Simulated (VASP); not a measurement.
Wanted: the native input for a VASP 6.6.1 run.

- Task: single point
- Functional: PBE
- Potentials or basis: VASP PAW PBE potentials, release 64 (Ga_d, N)
- Cutoff: 600 eV
- k mesh: 10 × 10 × 10
- Occupations: gaussian, width 0.02 eV
- Spin: no spin polarisation
- Dipole correction: no
- Further INCAR settings: ALGO = Normal; EDIFF = 1e-06; NBANDS = 16

The structure of GaN lies in POSCAR:

```
GaN
1.0
    0.0000000000      2.2744128212      2.2744128212
    2.2744128212      0.0000000000      2.2744128212
    2.2744128212      2.2744128212      0.0000000000
Ga N
1 1
Direct
    0.0000000000      0.0000000000      0.0000000000
    0.2500000000      0.2500000000      0.2500000000
```

One way to write it, as run:

INCAR

```
PREC     = Accurate       # precision mode
ENCUT    = 600            # plane-wave cutoff, eV
EDIFF    = 1E-6           # SCF threshold, eV
ISMEAR   = 0              # smearing method
SIGMA    = 0.02           # smearing width, eV
LREAL    = False          # projectors in reciprocal space
LASPH    = True           # aspherical terms in the spheres
NELM     = 120            # most SCF steps
ALGO     = Normal         # electronic algorithm
ISIF     = 2              # what is computed and relaxed
LWAVE    = False          # write WAVECAR
LCHARG   = False          # write CHGCAR
GGA      = PE             # functional
NBANDS   = 16             # bands
GGA_COMPAT= False
```

KPOINTS

```
Automatic mesh
0
Gamma
  10 10 10
```

Potentials or basis: VASP PAW PBE potentials, release 64 (Ga_d, N).

Command:

```console
$ cat potpaw_PBE.64/Ga_d/POTCAR potpaw_PBE.64/N/POTCAR > POTCAR
$ mpirun -np 1 vasp_std > vasp.out
```

It gave:

```yaml
Pressure: -0.1 GPa
Band_gap_on_the_k_mesh: 1.55 eV
```

It took 13 s on 1 thread of Intel Xeon 8481C, with other jobs on the host, peak memory 0.17 GiB.
